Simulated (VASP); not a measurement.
# Si2Mo (I4/mmm) in VASP: further runs, part 2 of 2

VASP 6.6.1. Earlier steps stand in the parts before.

### Step 3. Relaxation of shape and atoms at fixed volume, LDA (13.59 Å³/atom)

This run uses another cell than the first one, of 13.59 Å³/atom.

Input file INCAR:

```
ALGO = Normal ; EDIFF = 1E-6
EDIFFG = -0.01 ; ENCUT = 600
IBRION = 2 ; ISIF = 4
ISMEAR = 0 ; LASPH = T
LCHARG = F ; LREAL = F
LWAVE = F ; NELM = 60
NSW = 60 ; PREC = Accurate
SIGMA = 0.05
```

Input file KPOINTS:

```
k-points
0
Gamma
  10 10 10
```

Input file POSCAR:

```
Si2Mo
1.0
   -1.6092436966      1.6092436966      3.9348927371
    1.6092436966     -1.6092436966      3.9348927371
    1.6092436966      1.6092436966     -3.9348927371
Si Mo
2 1
Direct
    0.3357471302      0.3357471302      0.0000000000
    0.6642528698      0.6642528698      0.0000000000
    0.0000000000      0.0000000000      0.0000000000
```

Potentials or basis: VASP PAW LDA potentials, release 64 (Si, Mo_sv).

Run with:

```console
> cat potpaw_LDA.64/Si/POTCAR potpaw_LDA.64/Mo_sv/POTCAR > POTCAR
> mpirun -np 1 vasp_std > vasp.out
```

OUTCAR:

```text
EDIFF = 1E-6
   EDIFFG = -0.01
   ENCUT = 600
   IBRION = 2
   ISIF = 4
   ISMEAR = 0
   LASPH = T
   LREAL = F
   NELM = 60
   NSW = 60
   PREC = Accurate

 ion  position               nearest neighbor table
   1  0.336  0.336  0.000-   2 2.59   3 2.62   3 2.62   3 2.62   3 2.62   3 2.64   2 2.65   2 2.65
                             2 2.65   2 2.65
   2  0.664  0.664  0.000-   1 2.59   3 2.62   3 2.62   3 2.62   3 2.62   3 2.64   1 2.65   1 2.65
                             1 2.65   1 2.65
   3  0.000  0.000  0.000-   2 2.62   2 2.62   2 2.62   1 2.62   2 2.62   1 2.62   1 2.62   1 2.62
                             1 2.64   2 2.64

  LATTYP: Found a body centered tetragonal cell.
 ALAT       =     3.2184873932
 C/A-ratio  =     2.4451813889

  Lattice vectors:

 A1 = (  -1.6092436966,   1.6092436966,   3.9348927371)
 A2 = (   1.6092436966,  -1.6092436966,   3.9348927371)
 A3 = (   1.6092436966,   1.6092436966,  -3.9348927371)

Analysis of symmetry for initial positions (statically):
=====================================================================
 Subroutine PRICEL returns:
 Original cell was already a primitive cell.

 Routine SETGRP: Setting up the symmetry group for a
 body centered tetragonal supercell.

 Subroutine GETGRP returns: Found 16 space group operations
 (whereof 16 operations were pure point group operations)
 out of a pool of 16 trial point group operations.

The static configuration has the point symmetry D_4h.

Analysis of symmetry for dynamics (positions and initial velocities):
=====================================================================
 Subroutine PRICEL returns:
 Original cell was already a primitive cell.

 Routine SETGRP: Setting up the symmetry group for a
 body centered tetragonal supercell.

 Subroutine GETGRP returns: Found 16 space group operations
 (whereof 16 operations were pure point group operations)
 out of a pool of 16 trial point group operations.

The dynamic configuration has the point symmetry D_4h.

 Subroutine INISYM returns: Found 16 space group operations
 (whereof 16 operations are pure point group operations),
 and found     1 'primitive' translations

----------------------------------------------------------------------------------------

                                     Primitive cell

  volume of cell :      40.7602

  direct lattice vectors                    reciprocal lattice vectors
    -1.609243697  1.609243697  3.934892737     0.000000000  0.310704961  0.127068267
     1.609243697 -1.609243697  3.934892737     0.310704961  0.000000000  0.127068267
     1.609243697  1.609243697 -3.934892737     0.310704961  0.310704961  0.000000000

  length of vectors
     4.545625524  4.545625524  4.545625524     0.335684252  0.335684252  0.439403170

  position of ions in fractional coordinates (direct lattice)
     0.335747130  0.335747130  0.000000000
     0.664252870  0.664252870  0.000000000
     0.000000000  0.000000000  0.000000000

  ion indices of the primitive-cell ions
   primitive index   ion index
                 1           1
                 2           2
                 3           3

----------------------------------------------------------------------------------------

 KPOINTS: k-points

Automatic generation of k-mesh.
 Grid dimensions read from file:
[... 61 lines left out ...]
   LSORBIT =      F    spin-orbit coupling
   LASPH  =      T    aspherical Exc in radial PAW
   ENCUT  =  600.0 eV  44.10 Ry    6.64 a.u.   9.08  9.08  9.08*2*pi/ulx,y,z
   NELM   =     60;   NELMIN=  2; NELMDL= -5     # of ELM steps
   EDIFF  = 0.1E-05   stopping-criterion for ELM
   LREAL  =      F    real-space projection
   EDIFFG = -.1E-01   stopping-criterion for IOM
   NSW    =     60    number of steps for IOM
   IBRION =      2    ionic relax: 0-MD 1-quasi-New 2-CG
   NFREE  =      1    steps in history (QN), initial steepest desc. (CG)
   ISIF   =      4    stress and relaxation
   ISYM   =      2    0-nonsym 1-usesym 2-fastsym
   POTIM  = 0.5000    time-step for ionic-motion
   TEBEG  =    0.0;   TEEND  =   0.0 temperature during run
   PSTRESS=    0.0 pullay stress
   NELECT =      22.0000    total number of electrons
   NUPDOWN=      -1.0000    fix difference up-down
   EMIN   =  10.00;   EMAX   =-10.00  energy-range for DOS
   EFERMI =   0.00;   METHOD = LEGACY
   ISMEAR =     0;   SIGMA  =   0.05  broadening in eV -4-tet -1-fermi 0-gaus
   EFERMI_NEDOS =   21; number of points for ismear=-14 and -15
   IALGO  =     38    algorithm
   IMIX   =      4    mixing-type and parameters
     AMIX     =   0.40;   BMIX     =  1.00
     AMIX_MAG =   1.60;   BMIX_MAG =  1.00
  volume/ion in A,a.u.               =      13.59        91.69
  Fermi-wavevector in a.u.,A,eV,Ry     =   1.332918  2.518850 24.173081  1.776671
  Thomas-Fermi vector in A             =   2.461816
   LORBIT       =      0    0 simple, 1 ext, 2 COOP (PROOUT), +10 PAW based schemes
   GGA     = CA    functional components
   LHFCALC =     F    Hartree Fock is set to
   AEXX    =    0.0000 exact exchange contribution
   IVDW    =     0    specifies the selected vdW correction
   LEPSILON=     F    determine dielectric tensor
   LRPA    =     F    only Hartree local field effects (RPA)
 conjugate gradient relaxation of ions
 non-spin polarized calculation
 Gauss-broadening in eV      SIGMA  =   0.05
  energy-cutoff  :      600.00
  volume of cell :       40.76
 maximum number of plane-waves:      1384
   NGX = 19   NGY = 19   NGZ = 19

--------------------------------------- Ionic step        1  -------------------------------------------

 number of electron      22.0000000 magnetization

 Free energy of the ion-electron system (eV)
  ---------------------------------------------------
  ext. energy  EPLUGINS =         0.00000000
  ---------------------------------------------------
  free energy    TOTEN  =       -25.78322095 eV

  energy without entropy =      -25.78277107  energy(sigma->0) =      -25.78299601

------------------------ aborting loop because EDIFF is reached ----------------------------------------

  FORCE on cell =-STRESS in cart. coord.  units (eV):
  Direction    XX          YY          ZZ          XY          YZ          ZX
  --------------------------------------------------------------------------------------
  -------------------------------------------------------------------------------------
  Total       -1.9017221     -1.9017221     -2.0063042      0.0000000     -0.0000000      0.0000000
  in kB      -74.7517053    -74.7517053    -78.8625564      0.0000000     -0.0000000      0.0000000
  external PRESSURE =     -76.1219890 kB  Pullay stress =       0.0000000 kB
[... 61 lines left out ...]
--------------------------------------- Ionic step        3  -------------------------------------------

 number of electron      22.0000000 magnetization

 Free energy of the ion-electron system (eV)
  ---------------------------------------------------
  ext. energy  EPLUGINS =         0.00000000
  ---------------------------------------------------
  free energy    TOTEN  =       -25.78333237 eV

  energy without entropy =      -25.78289478  energy(sigma->0) =      -25.78311357

 E-fermi :  11.8962     XC(G=0): -12.4896

 val. band max:       11.8683271107   @ k =  -0.4000   0.5000   0.4000
 cond. band min:      12.0120005313   @ k =  -0.4000   0.4000   0.4000
 fundamental gap:      0.1436734205
 Fermi energy:        11.8961889487

 k-point     1 :       0.0000    0.0000    0.0000
  band No.  band energies     occupation
      1     -48.3885      2.00000
      2     -22.7214      2.00000
      3     -22.6535      2.00000
      4     -22.6535      2.00000
      5      -1.2569      2.00000
      6       5.6910      2.00000
      7       8.6040      2.00000
      8       8.9617      2.00000
      9       9.4223      2.00000
     10       9.4223      2.00000
     11      12.3309      0.00000
     12      15.0419      0.00000
     13      15.3345      0.00000
     14      15.3942      0.00000
[... 401 lines left out ...]
      2     -22.8519      2.00000
      3     -22.7853      2.00000
      4     -22.6893      2.00000
      5       2.7243      2.00000
      6       3.7825      2.00000
      7       6.3973      2.00000
      8       8.2023      2.00000
      9       9.0217      2.00000
     10       9.7795      2.00000
     11      10.1249      2.00000
     12      12.5054      0.00000
     13      13.4468      0.00000
     14      15.2531      0.00000
     15      16.8567      0.00000

 [... further k-points ...]

------------------------ aborting loop because EDIFF is reached ----------------------------------------

  FORCE on cell =-STRESS in cart. coord.  units (eV):
  Direction    XX          YY          ZZ          XY          YZ          ZX
  --------------------------------------------------------------------------------------
  -------------------------------------------------------------------------------------
  Total       -1.9339159     -1.9339159     -1.8976376      0.0000000     -0.0000000      0.0000000
  in kB      -76.0171604    -76.0171604    -74.5911571      0.0000000     -0.0000000      0.0000000
  external PRESSURE =     -75.5418259 kB  Pullay stress =       0.0000000 kB
[... 18 lines left out ...]
  FREE ENERGIE OF THE ION-ELECTRON SYSTEM (eV)
  ---------------------------------------------------
  free  energy   TOTEN  =       -25.7833323660 eV

  energy  without entropy=      -25.7828947816  energy(sigma->0) =      -25.78311357

 reached required accuracy - stopping structural energy minimisation
```

CONTCAR:

```text
Si2Mo
   1.00000000000000
    -1.6099844895749471    1.6099844895749471    3.9312724906962315
     1.6099844895749471   -1.6099844895749471    3.9312724906962315
     1.6099844895749471    1.6099844895749471   -3.9312724906962315
  Si              Mo
     2     1
Direct
     0.3359501764673067    0.3359501764673067    0.0000000000000000
     0.6640498235326933    0.6640498235326933    0.0000000000000000
     0.0000000000000000    0.0000000000000000    0.0000000000000000

  0.00000000E+00  0.00000000E+00  0.00000000E+00
  0.00000000E+00  0.00000000E+00  0.00000000E+00
  0.00000000E+00  0.00000000E+00  0.00000000E+00
```

It took 74 s on 1 thread of Intel Xeon Platinum 8488C (Sapphire Rapids), shared host; peak memory 0.22 GiB.

Results:

* Free energy: -25.7833 eV
* Energy gained by relaxing: 0.0 meV/atom
* Ionic steps: 3
* Pressure after relaxing: -7.6 GPa
* Largest force after relaxing: 0.010 eV/Å
* Band gap on the k mesh: zero (bands 11 and 12 overlap by 0.89 eV)

Forces on the atoms (eV/Å):
```
Si   0.000  0.000  0.010
Si   0.000  0.000 -0.010
Mo   0.000  0.000  0.000
```

The path:
```
step  energy change (eV)  largest force (eV/Å)  pressure (GPa)  volume (Å³)
   1              0.0000                0.0404           -7.61        40.76
   2             -0.0001                0.0029           -7.54        40.76
   3             -0.0001                0.0095           -7.55        40.76
```

Final structure:
```
Si Mo
1.0
    -1.60998    1.60998    3.93127
     1.60998   -1.60998    3.93127
     1.60998    1.60998   -3.93127
Si Mo
2 1
Cartesian
  0.0000 0.0000 2.6414
  0.0000 0.0000 5.2211
  0.0000 0.0000 0.0000
```

Levels at points of the mesh, in eV from the Fermi level:
```
           k point  band 7  band 8  band 9  band 10  band 11  band 12  band 13  band 14  band 15
(0.00, 0.00, 0.00)   -3.29   -2.93   -2.47    -2.47     0.43     3.15     3.44     3.50     3.50
(0.50, 0.00, 0.00)   -4.81   -4.31   -2.48    -2.42    -0.39     2.25     3.17     4.03     4.23
(0.50, 0.50, 0.00)   -5.41   -5.08   -4.26    -2.88    -1.11     2.30     2.73     3.23     3.46
(0.50, 0.50, 0.50)   -3.39   -2.03   -0.47    -0.47    -0.37    -0.37     0.57     4.80     4.94
```

The gap in the log of VASP goes by the Fermi energy; the results here count the filled bands.